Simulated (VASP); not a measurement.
# Tm3F (I4/mmm) in VASP: notebook, part 2 of 2

VASP 6.6.1. Earlier steps stand in the parts before.

### Step 3. Single point, PBE

INCAR

```
SYSTEM = Tm3F
ALGO = All ; EDIFF = 1E-6
ENCUT = 800 ; GGA = PE
GGA_COMPAT = .FALSE. ; ISEARCH = 1
ISIF = 2 ; ISMEAR = 0
KPAR = 4 ; LASPH = .TRUE.
LCHARG = .FALSE. ; LMAXMIX = 6
LREAL = .FALSE. ; LWAVE = .FALSE.
NBANDS = 46 ; NELM = 300
PREC = Accurate ; SIGMA = 0.1
```

KPOINTS

```
k-points
0
G
  6 6 6
  0 0 0
```

POSCAR

```
Tm3F
1.0
   -2.1191137851      2.1191137851      5.8551986263
    2.1191137851     -2.1191137851      5.8551986263
    2.1191137851      2.1191137851     -5.8551986263
Tm F
3 1
Direct
    0.7500000000      0.2500000000      0.5000000000
    0.2500000000      0.7500000000      0.5000000000
    0.5000000000      0.5000000000      0.0000000000
    0.0000000000      0.0000000000      0.0000000000
```

Potentials or basis: VASP PAW PBE potentials, release 64 (Tm, F).

Launch:

```console
> cat potpaw_PBE.64/Tm/POTCAR potpaw_PBE.64/F/POTCAR > POTCAR
> mpirun -np 4 vasp_std > vasp.out
```

OUTCAR:

```text
SYSTEM = Tm3F
   EDIFF = 1E-6
   ENCUT = 800
   GGA = PE
   ISIF = 2
   ISMEAR = 0
   LASPH = .TRUE.
   LREAL = .FALSE.
   NELM = 300
   PREC = Accurate

 ion  position               nearest neighbor table
   1  0.750  0.250  0.500-   2 3.00   2 3.00   2 3.00   2 3.00   3 3.61   3 3.61   3 3.61   3 3.61

   2  0.250  0.750  0.500-   1 3.00   1 3.00   1 3.00   1 3.00   3 3.61   3 3.61   3 3.61   3 3.61

   3  0.500  0.500  0.000-   2 3.61   1 3.61   1 3.61   2 3.61   1 3.61   2 3.61   2 3.61   1 3.61

   4  0.000  0.000  0.000-

  LATTYP: Found a body centered tetragonal cell.
 ALAT       =     4.2382275702
 C/A-ratio  =     2.7630411672

  Lattice vectors:

 A1 = (  -2.1191137851,   2.1191137851,   5.8551986263)
 A2 = (   2.1191137851,  -2.1191137851,   5.8551986263)
 A3 = (   2.1191137851,   2.1191137851,  -5.8551986263)

Analysis of symmetry for initial positions (statically):
=====================================================================
 Subroutine PRICEL returns:
 Original cell was already a primitive cell.

[... 173 lines left out ...]

 E-fermi :   2.1182     XC(G=0):  -9.8376

 val. band max:        2.1143626514   @ k =   0.5000   0.5000   0.0000
 cond. band min:       2.1210468078   @ k =   0.3333   0.0000  -0.0000
 fundamental gap:      0.0066841563
 Fermi energy:         2.1181593612

 k-point     1 :       0.0000    0.0000    0.0000
  band No.  band energies     occupation
      1     -47.9544      2.00000
      2     -47.7785      2.00000
      3     -47.5845      2.00000
      4     -21.6922      2.00000
      5     -21.6922      2.00000
      6     -21.5387      2.00000
[... 1165 lines left out ...]
     45       3.8214      0.00000
     46       5.1422      0.00000

 [... further k-points ...]

------------------------ aborting loop because EDIFF is reached ----------------------------------------

  FORCE on cell =-STRESS in cart. coord.  units (eV):
  Direction    XX          YY          ZZ          XY          YZ          ZX
  --------------------------------------------------------------------------------------
  -------------------------------------------------------------------------------------
  Total        1.1328769      1.1328769      2.5754133      0.0000000     -0.0000000      0.0000000
  in kB       17.2577080     17.2577080     39.2326228      0.0000000     -0.0000000      0.0000000
  external PRESSURE =      24.5826796 kB  Pullay stress =       0.0000000 kB

 VOLUME and BASIS-vectors are now :
 -----------------------------------------------------------------------------
  energy-cutoff  :      800.00
  volume of cell :      105.17
      direct lattice vectors                 reciprocal lattice vectors
    -2.119113785  2.119113785  5.855198626     0.000000000  0.235947689  0.085394200
     2.119113785 -2.119113785  5.855198626     0.235947689  0.000000000  0.085394200
     2.119113785  2.119113785 -5.855198626     0.235947689  0.235947689  0.000000000

 POSITION                                       TOTAL-FORCE (eV/Angst)
 -----------------------------------------------------------------------------------
     -0.00000      2.11911      2.92760        -0.000000      0.000000     -0.000000
      2.11911     -0.00000      2.92760        -0.000000     -0.000000      0.000000
      0.00000      0.00000      5.85520         0.000000      0.000000     -0.000000
      0.00000      0.00000      0.00000         0.000000      0.000000     -0.000000
 -----------------------------------------------------------------------------------
    total drift:                               -0.000000     -0.000000     -0.000000

  FREE ENERGIE OF THE ION-ELECTRON SYSTEM (eV)
  ---------------------------------------------------
  free  energy   TOTEN  =       -15.1234480744 eV

  energy  without entropy=      -14.8648412280  energy(sigma->0) =      -14.99414465
```

stdout:

```text
POSCAR found type information on POSCAR TmF
 POSCAR found :  2 types and       4 ions
 scaLAPACK will be used
 LDA part: xc-table for (Slater+PW92), standard interpolation
 POSCAR, INCAR and KPOINTS ok, starting setup
 FFT: planning ... GRIDC
[... 81 lines left out ...]
 gam= 5.667 trial= 0.173  step=  0.0163 mean=  0.1726
  continued last = 0.051  step=  0.0284 harm=  0.0271 4th-ord=  0.0284
  continued last = 0.034  step=  0.0282 harm=  0.0269 4th-ord=  0.0282
  continued last = 0.023  step=  0.0279 harm=  0.0281 4th-ord=  0.0282 spline=  0.0279
  steps along line     -0.17259E-04   0.17259E-04   0.17259E+00   0.51137E-01   0.34091E-01   0.22728E-01
  energies along line   0.55749E-03  -0.55749E-03   0.23914E+02  -0.94163E-01  -0.45595E+00  -0.45978E+00
 gam= 3.275 g(H,U,f)=  0.638E+01 0.793E+02 0.184E+02 ort(H,U,f) = 0.243
```

It took 51 min on 4 MPI ranks of Intel Xeon Platinum 8259CL at 2.50GHz (Skylake/Cascade Lake), shared host; peak memory 0.99 GiB.

Results:

- Free energy: -15.1234 eV
- Pressure: 2.5 GPa
- Band gap on the k mesh: zero (bands 38 and 39 overlap by 0.08 eV)

Stress tensor (GPa, compression positive):
```
1.73 0.00 0.00
0.00 1.73 0.00
0.00 0.00 3.92
```

Levels at points of the mesh, in eV from the Fermi level:
```
           k point  band 37  band 38  band 39  band 40  band 41  band 42
(0.00, 0.00, 0.00)    -0.06    -0.03    -0.03    -0.02     0.53     1.31
(0.50, 0.00, 0.00)    -0.09    -0.09    -0.08     0.44     0.76     1.27
(0.50, 0.50, 0.00)    -0.05    -0.01     0.00     0.09     0.31     1.14
(0.50, 0.50, 0.50)    -0.06    -0.06    -0.04    -0.02     0.49     0.61
```

Caveat: spin-orbit coupling is left out, which moves the levels of the heavy elements; the run has no spin polarisation; semilocal functionals describe open f shells poorly, which spoils levels, moments and volumes.
